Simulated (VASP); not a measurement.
Here is a VASP 6.6.1 calculation.

File INCAR:

```
SYSTEM = InSb
PREC = Accurate
ENCUT = 520
EDIFF = 1E-6
ISMEAR = 0
SIGMA = 0.15
LREAL = .FALSE.
LASPH = .TRUE.
NELM = 100
ALGO = Normal
ISIF = 2
LWAVE = .FALSE.
LCHARG = .TRUE.
GGA = PS
LELF = .TRUE.
LVHAR = .TRUE.
NBANDS = 16
```

The input KPOINTS:

```
Automatic mesh
0
G
  12 12 12
  0 0 0
```

Contents of POSCAR:

```
InSb
1.0
    3.3792911500      0.0000000000      0.0000000000
    0.0000000000      3.3792911500      0.0000000000
    0.0000000000      0.0000000000      3.8076520000
In Sb
1 1
Direct
    0.0000000000      0.0000000000      0.0000000000
    0.5000000000      0.5000000000      0.5000000000
```

Potentials or basis: VASP PAW PBE potentials, release 64 (In_d, Sb).

Launch:

```console
$ cat potpaw_PBE.64/In_d/POTCAR potpaw_PBE.64/Sb/POTCAR > POTCAR
$ mpirun -np 1 vasp_std > vasp.out
```

**Question.** Estimate the band gap on the k mesh.

**Answer.** Zero (bands 9 and 10 overlap by 4.76 eV).

**Question.** Estimate the pressure.

**Answer.** 15.4 GPa.

Stress tensor (GPa, compression positive):
```
16.14  0.00  0.00
 0.00 16.14  0.00
 0.00  0.00 13.83
```

Caveat: the cell differs from its parent crystal (strain -0.1125 x Voigt [1, 1, 0, 0, 0, 0]); the cell stands under pressure; the PAW data sets were made with another functional, which shifts forces and pressure a little; spin-orbit coupling is left out, which moves the levels of the heavy elements.

Time and hardware: the PBEsol single point behind this (2 atoms in its input) took 40 s of wall time on one MPI rank of Intel Xeon 6975P-C (Granite Rapids). The host was shared, so the time is rough.
